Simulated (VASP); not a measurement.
# CaO (Fm-3m) in VASP: further runs

The runs below take CaO through single point, with r2SCAN+rVV10.

Everything below comes from runs of VASP 6.6.1. Logs are shortened: lines on timing, memory, paths and dates and some standing lists are left out, and cuts for length are marked.

## Step 1: The cell of the first run

Symmetry: Fm-3m, No. 225, cubic system. The conventional cell has a = 4.813 Å, b = 4.813 Å, c = 4.813 Å, α = 90.00°, β = 90.00°, γ = 90.00°. Within 3.2 Å of Ca (site symmetry m-3m) lie 6 O at 2.41 Å. O (site symmetry m-3m) has 6 Ca at 2.41 Å within 3.2 Å.

## Step 2: Single point, r2SCAN+rVV10

POSCAR

```
CaO
1.0
    0.0000000000      2.4065000000      2.4065000000
    2.4065000000      0.0000000000      2.4065000000
    2.4065000000      2.4065000000      0.0000000000
Ca O
1 1
Direct
    0.0000000000      0.0000000000      0.0000000000
    0.5000000000      0.5000000000      0.5000000000
```

INCAR.step1

```
SYSTEM = CaO
ALGO = Normal
EDIFF = 1E-5
ENCUT = 660
GGA = PE
GGA_COMPAT = .FALSE.
ISMEAR = 0
LASPH = .TRUE.
LCHARG = .FALSE.
LREAL = .FALSE.
LWAVE = .TRUE.
NBANDS = 15
NELM = 120
PREC = Accurate
SIGMA = 0.1
```

INCAR.step2

```
SYSTEM = CaO
ALGO = Normal
BPARAM = 11.95
CPARAM = 0.0093
EDIFF = 1E-6
ENCUT = 660
GGA_COMPAT = .FALSE.
ISIF = 2
ISMEAR = 0
ISTART = 1
IVDW_NL = 2
LASPH = .TRUE.
LCHARG = .FALSE.
LMIXTAU = .TRUE.
LREAL = .FALSE.
LUSE_VDW = .TRUE.
LWAVE = .FALSE.
METAGGA = R2SCAN
NBANDS = 15
NELM = 120
PREC = Accurate
SIGMA = 0.1
```

KPOINTS

```
k-points
0
G
  6 6 6
  0 0 0
```

Potentials or basis: VASP PAW PBE potentials, release 64 (Ca_sv, O).

Started as:

```bash
cat potpaw_PBE.64/Ca_sv/POTCAR potpaw_PBE.64/O/POTCAR > POTCAR
cp INCAR.step1 INCAR
mpirun -np 1 vasp_std > vasp.out
cp INCAR.step2 INCAR
mpirun -np 1 vasp_std > vasp.out
```

OUTCAR:

```text
SYSTEM = CaO
   BPARAM = 11.95
   EDIFF = 1E-6
   ENCUT = 660
   ISIF = 2
   ISMEAR = 0
   ISTART = 1
   IVDW_NL = 2
   LASPH = .TRUE.
   LREAL = .FALSE.
   METAGGA = R2SCAN
   NELM = 120
   PREC = Accurate

 ion  position               nearest neighbor table
   1  0.000  0.000  0.000-   2 2.41   2 2.41   2 2.41   2 2.41   2 2.41   2 2.41
   2  0.500  0.500  0.500-   1 2.41   1 2.41   1 2.41   1 2.41   1 2.41   1 2.41

  LATTYP: Found a face centered cubic cell.
 ALAT       =     4.8130000000

  Lattice vectors:

 A1 = (   0.0000000000,   2.4065000000,   2.4065000000)
 A2 = (   2.4065000000,   0.0000000000,   2.4065000000)
 A3 = (   2.4065000000,   2.4065000000,   0.0000000000)

Analysis of symmetry for initial positions (statically):
=====================================================================
 Subroutine PRICEL returns:
 Original cell was already a primitive cell.

 Routine SETGRP: Setting up the symmetry group for a
 face centered cubic supercell.

 Subroutine GETGRP returns: Found 48 space group operations
 (whereof 48 operations were pure point group operations)
 out of a pool of 48 trial point group operations.

The static configuration has the point symmetry O_h .

Analysis of symmetry for dynamics (positions and initial velocities):
=====================================================================
 Subroutine PRICEL returns:
 Original cell was already a primitive cell.

 Routine SETGRP: Setting up the symmetry group for a
 face centered cubic supercell.

 Subroutine GETGRP returns: Found 48 space group operations
 (whereof 48 operations were pure point group operations)
 out of a pool of 48 trial point group operations.

The dynamic configuration has the point symmetry O_h .

 Subroutine INISYM returns: Found 48 space group operations
 (whereof 48 operations are pure point group operations),
 and found     1 'primitive' translations

----------------------------------------------------------------------------------------

                                     Primitive cell

  volume of cell :      27.8732

  direct lattice vectors                    reciprocal lattice vectors
     0.000000000  2.406500000  2.406500000    -0.207770621  0.207770621  0.207770621
     2.406500000  0.000000000  2.406500000     0.207770621 -0.207770621  0.207770621
     2.406500000  2.406500000  0.000000000     0.207770621  0.207770621 -0.207770621

  length of vectors
     3.403304938  3.403304938  3.403304938     0.359869272  0.359869272  0.359869272

  position of ions in fractional coordinates (direct lattice)
     0.000000000  0.000000000  0.000000000
     0.500000000  0.500000000  0.500000000

  ion indices of the primitive-cell ions
   primitive index   ion index
                 1           1
                 2           2

----------------------------------------------------------------------------------------

 KPOINTS: k-points

Automatic generation of k-mesh.
 Grid dimensions read from file:
 generate k-points for:    6    6    6

 Generating k-lattice:

  Cartesian coordinates                     Fractional coordinates (reciprocal lattice)
    -0.034628437  0.034628437  0.034628437     0.166666667  0.000000000  0.000000000
     0.034628437 -0.034628437  0.034628437     0.000000000  0.166666667  0.000000000
     0.034628437  0.034628437 -0.034628437     0.000000000  0.000000000  0.166666667

  Length of vectors
     0.059978212  0.059978212  0.059978212

  Shift w.r.t. Gamma in fractional coordinates (k-lattice)
     0.000000000  0.000000000  0.000000000

 Subroutine IBZKPT returns following result:
 ===========================================

 Found     16 irreducible k-points:

 Following reciprocal coordinates:
            Coordinates               Weight
  0.000000  0.000000  0.000000      1.000000
  0.166667  0.000000  0.000000      8.000000
  0.333333  0.000000  0.000000      8.000000
  0.500000  0.000000  0.000000      4.000000
  0.166667  0.166667  0.000000      6.000000
  0.333333  0.166667  0.000000     24.000000
[... 8 lines left out ...]
 -0.333333  0.333333  0.166667     24.000000
 -0.333333  0.500000  0.166667     12.000000
   k-points           NKPTS =     16   k-points in BZ     NKDIM =     16   number of bands    NBANDS=     15
   number of dos      NEDOS =    301   number of ions     NIONS =      2
   total plane-waves  NPLWV =  27000
   dimension x,y,z NGX =    30 NGY =   30 NGZ =   30
   dimension x,y,z NGXF=    60 NGYF=   60 NGZF=   60
   ions per type =               1   1
   NGX,Y,Z   is equivalent  to a cutoff of  14.65, 14.65, 14.65 a.u.
   NGXF,Y,Z  is equivalent  to a cutoff of  29.31, 29.31, 29.31 a.u.
 SYSTEM =  CaO
   PREC   = accura    normal or accurate (medium, high low for compatibility)
   ISTART =      1    job   : 0-new  1-cont  2-samecut
   ICHARG =      0    charge: 1-file 2-atom 10-const
   ISPIN  =      1    spin polarized calculation?
   LNONCOLLINEAR =      F non collinear calculations
   LSORBIT =      F    spin-orbit coupling
   LASPH  =      T    aspherical Exc in radial PAW
   ENCUT  =  660.0 eV  48.51 Ry    6.96 a.u.   7.13  7.13  7.13*2*pi/ulx,y,z
   NELM   =    120;   NELMIN=  2; NELMDL=  0     # of ELM steps
   EDIFF  = 0.1E-05   stopping-criterion for ELM
   LREAL  =      F    real-space projection
   EDIFFG = 0.1E-04   stopping-criterion for IOM
   NSW    =      0    number of steps for IOM
   IBRION =     -1    ionic relax: 0-MD 1-quasi-New 2-CG
   NFREE  =      0    steps in history (QN), initial steepest desc. (CG)
   ISIF   =      2    stress and relaxation
   ISYM   =      2    0-nonsym 1-usesym 2-fastsym
   POTIM  = 0.5000    time-step for ionic-motion
   TEBEG  =    0.0;   TEEND  =   0.0 temperature during run
   PSTRESS=    0.0 pullay stress
   NELECT =      16.0000    total number of electrons
   NUPDOWN=      -1.0000    fix difference up-down
   EMIN   =  10.00;   EMAX   =-10.00  energy-range for DOS
   EFERMI =   0.00;   METHOD = LEGACY
   ISMEAR =     0;   SIGMA  =   0.10  broadening in eV -4-tet -1-fermi 0-gaus
   EFERMI_NEDOS =   21; number of points for ismear=-14 and -15
   IALGO  =     38    algorithm
   IMIX   =      4    mixing-type and parameters
     AMIX     =   0.40;   BMIX     =  1.00
     AMIX_MAG =   1.60;   BMIX_MAG =  1.00
  volume/ion in A,a.u.               =      13.94        94.05
  Fermi-wavevector in a.u.,A,eV,Ry     =   1.360564  2.571093 25.186211  1.851134
  Thomas-Fermi vector in A             =   2.487215
   LORBIT       =      0    0 simple, 1 ext, 2 COOP (PROOUT), +10 PAW based schemes
   METAGGA = R2SCAN    functional components
   LHFCALC =     F    Hartree Fock is set to
   AEXX    =    0.0000 exact exchange contribution
   IVDW_NL    =     2    kernel type
   BPARAM     =11.9500
   IVDW    =     0    specifies the selected vdW correction
   LEPSILON=     F    determine dielectric tensor
   LRPA    =     F    only Hartree local field effects (RPA)
 non-spin polarized calculation
 Gauss-broadening in eV      SIGMA  =   0.10
  energy-cutoff  :      660.00
  volume of cell :       27.87
 maximum number of plane-waves:      1090
 NGX is ok and might be reduce to    30

 number of electron      15.9999999 magnetization

 Free energy of the ion-electron system (eV)
  ---------------------------------------------------
  ext. energy  EPLUGINS =         0.00000000
  ---------------------------------------------------
  free energy    TOTEN  =       -19.03945857 eV

  energy without entropy =      -19.03945857  energy(sigma->0) =      -19.03945857

 E-fermi :   2.4796     XC(G=0): -11.1072

 val. band max:        1.9701584177   @ k =   0.0000   0.0000   0.0000
 cond. band min:       6.1278628140   @ k =   0.5000   0.5000   0.0000
 fundamental gap:      4.1577043963
 Fermi energy:         2.4796434213

 k-point     1 :       0.0000    0.0000    0.0000
  band No.  band energies     occupation
      1     -37.0613      2.00000
      2     -16.9587      2.00000
      3     -16.9587      2.00000
      4     -16.9587      2.00000
      5     -14.4957      2.00000
      6       1.9702      2.00000
      7       1.9702      2.00000
      8       1.9702      2.00000
      9       7.2991      0.00000
     10       8.8088      0.00000
     11       8.8088      0.00000
     12       8.8088      0.00000
     13      10.4168      0.00000
     14      10.4168      0.00000
     15      17.6202      0.00000

 k-point     2 :       0.1667    0.0000    0.0000
  band No.  band energies     occupation
      1     -37.0365      2.00000
      2     -17.3442      2.00000
      3     -16.9714      2.00000
      4     -16.9714      2.00000
      5     -14.0939      2.00000
      6       1.1336      2.00000
      7       1.6269      2.00000
      8       1.6269      2.00000
      9       8.4097      0.00000
     10       8.7733      0.00000
     11       9.2792      0.00000
     12       9.2792      0.00000
     13      11.0488      0.00000
     14      11.0488      0.00000
     15      18.5309      0.00000

 k-point     3 :       0.3333    0.0000    0.0000
  band No.  band energies     occupation
      1     -36.9862      2.00000
      2     -17.9200      2.00000
      3     -16.9967      2.00000
      4     -16.9967      2.00000
      5     -13.4819      2.00000
      6      -0.1192      2.00000
      7       1.0384      2.00000
      8       1.0384      2.00000
      9       9.0996      0.00000
     10      10.3617      0.00000
     11      10.3634      0.00000
     12      10.3634      0.00000
     13      12.3614      0.00000
     14      12.3614      0.00000
     15      18.0033      0.00000
[... 199 lines left out ...]
 k-point    15 :      -0.3333    0.3333    0.1667
  band No.  band energies     occupation
      1     -36.9381      2.00000
      2     -17.7455      2.00000
      3     -17.2814      2.00000
      4     -17.1525      2.00000
      5     -13.6791      2.00000
      6       0.2639      2.00000
      7       0.8858      2.00000
      8       0.9678      2.00000
      9       9.0984      0.00000
     10       9.1027      0.00000
     11      11.3480      0.00000
     12      11.7590      0.00000
     13      12.8211      0.00000
     14      15.6452      0.00000
     15      16.6495      0.00000

 k-point    16 :      -0.3333    0.5000    0.1667
  band No.  band energies     occupation
      1     -36.9308      2.00000
      2     -17.4602      2.00000
      3     -17.3742      2.00000
      4     -17.2768      2.00000
      5     -13.9424      2.00000
      6       0.7610      2.00000
      7       0.9022      2.00000
      8       1.1712      2.00000
      9       7.5368      0.00000
     10      10.2736      0.00000
     11      11.0063      0.00000
     12      12.2066      0.00000
     13      12.4200      0.00000
     14      15.6930      0.00000
     15      16.6423      0.00000

------------------------ aborting loop because EDIFF is reached ----------------------------------------

  FORCE on cell =-STRESS in cart. coord.  units (eV):
  Direction    XX          YY          ZZ          XY          YZ          ZX
  --------------------------------------------------------------------------------------
  -------------------------------------------------------------------------------------
  Total       -0.2597127     -0.2597127     -0.2597127      0.0000000      0.0000000     -0.0000000
  in kB      -14.9284986    -14.9284986    -14.9284986      0.0000000      0.0000000     -0.0000000
  external PRESSURE =     -14.9284986 kB  Pullay stress =       0.0000000 kB

 VOLUME and BASIS-vectors are now :
 -----------------------------------------------------------------------------
  energy-cutoff  :      660.00
  volume of cell :       27.87
      direct lattice vectors                 reciprocal lattice vectors
     0.000000000  2.406500000  2.406500000    -0.207770621  0.207770621  0.207770621
     2.406500000  0.000000000  2.406500000     0.207770621 -0.207770621  0.207770621
     2.406500000  2.406500000  0.000000000     0.207770621  0.207770621 -0.207770621

 POSITION                                       TOTAL-FORCE (eV/Angst)
 -----------------------------------------------------------------------------------
      0.00000      0.00000      0.00000        -0.000000      0.000000     -0.000000
      2.40650      2.40650      2.40650         0.000000      0.000000      0.000000
 -----------------------------------------------------------------------------------
    total drift:                                0.000000      0.000000      0.000000

  FREE ENERGIE OF THE ION-ELECTRON SYSTEM (eV)
  ---------------------------------------------------
  free  energy   TOTEN  =       -19.0394585680 eV

  energy  without entropy=      -19.0394585680  energy(sigma->0) =      -19.03945857
```

Wall time 2 min (1 thread of Intel Xeon 8481C, shared host); peak memory 0.28 GiB.

Results:

- Free energy: -19.0395 eV
- Pressure: -1.5 GPa
- Band gap on the k mesh: 4.16 eV (least direct gap 4.53 eV)

Caveat: the PAW data sets were made with another functional, which shifts forces and pressure a little.

## Step 3: Single point, r2SCAN+rVV10

This run uses another cell than the first one, of 11.27 Å³/atom.

POSCAR

```
CaO
1.0
    0.0000000000      2.2417394459      2.2417394459
    2.2417394459      0.0000000000      2.2417394459
    2.2417394459      2.2417394459      0.0000000000
Ca O
1 1
Direct
    0.0000000000      0.0000000000      0.0000000000
    0.5000000000      0.5000000000      0.5000000000
```

INCAR.step1

```
ALGO     = Normal         # electronic algorithm
EDIFF    = 1E-5           # SCF threshold, eV
ENCUT    = 660            # plane-wave cutoff, eV
GGA      = PE             # functional
GGA_COMPAT= False        
ISMEAR   = 0              # smearing method
LASPH    = True           # aspherical terms in the spheres
LCHARG   = False          # write CHGCAR
LREAL    = False          # projectors in reciprocal space
LWAVE    = True           # write WAVECAR
NBANDS   = 15             # bands
NELM     = 120            # most SCF steps
PREC     = Accurate       # precision mode
SIGMA    = 0.02           # smearing width, eV
```

INCAR.step2

```
ALGO     = Normal         # electronic algorithm
BPARAM   = 11.95        
CPARAM   = 0.0093       
EDIFF    = 1E-6           # SCF threshold, eV
ENCUT    = 660            # plane-wave cutoff, eV
GGA_COMPAT= False        
ISIF     = 2              # what is computed and relaxed
ISMEAR   = 0              # smearing method
ISTART   = 1            
IVDW_NL  = 2            
LASPH    = True           # aspherical terms in the spheres
LCHARG   = False          # write CHGCAR
LMIXTAU  = True         
LREAL    = False          # projectors in reciprocal space
LUSE_VDW = True         
LWAVE    = False          # write WAVECAR
METAGGA  = R2SCAN         # meta-GGA
NBANDS   = 15             # bands
NELM     = 120            # most SCF steps
PREC     = Accurate       # precision mode
SIGMA    = 0.02           # smearing width, eV
```

KPOINTS

```
k-points
0
Gamma
  10 10 10
```

Potentials or basis: VASP PAW PBE potentials, release 64 (Ca_sv, O).

Started as:

```bash
cat potpaw_PBE.64/Ca_sv/POTCAR potpaw_PBE.64/O/POTCAR > POTCAR
cp INCAR.step1 INCAR
mpirun -np 1 vasp_std > vasp.out
cp INCAR.step2 INCAR
mpirun -np 1 vasp_std > vasp.out
```

Wall time 4.8 min (1 thread of Intel Xeon (Emerald Rapids), shared host); peak memory 0.28 GiB.

It converged, with:

```
Free energy            : -18.5462 eV
Pressure               : 37.2 GPa
Band gap on the k mesh : 3.98 eV (least direct gap 4.25 eV)
```

Levels at points of the mesh, in eV from the valence-band top:
```tsv
k point	band 6	band 7	band 8	band 9	band 10	band 11
(0.00, 0.00, 0.00)	0.00	0.00	0.00	7.29	7.29	7.29
(0.50, 0.00, 0.00)	-3.15	-1.71	-1.71	8.71	10.23	10.23
(0.50, 0.50, 0.00)	-1.06	-0.27	-0.27	3.98	10.46	10.86
```

Caveat: the cell stands under pressure; the PAW data sets were made with another functional, which shifts forces and pressure a little. r2SCAN opens gaps a little over a GGA but as a rule still falls short of measured ones.
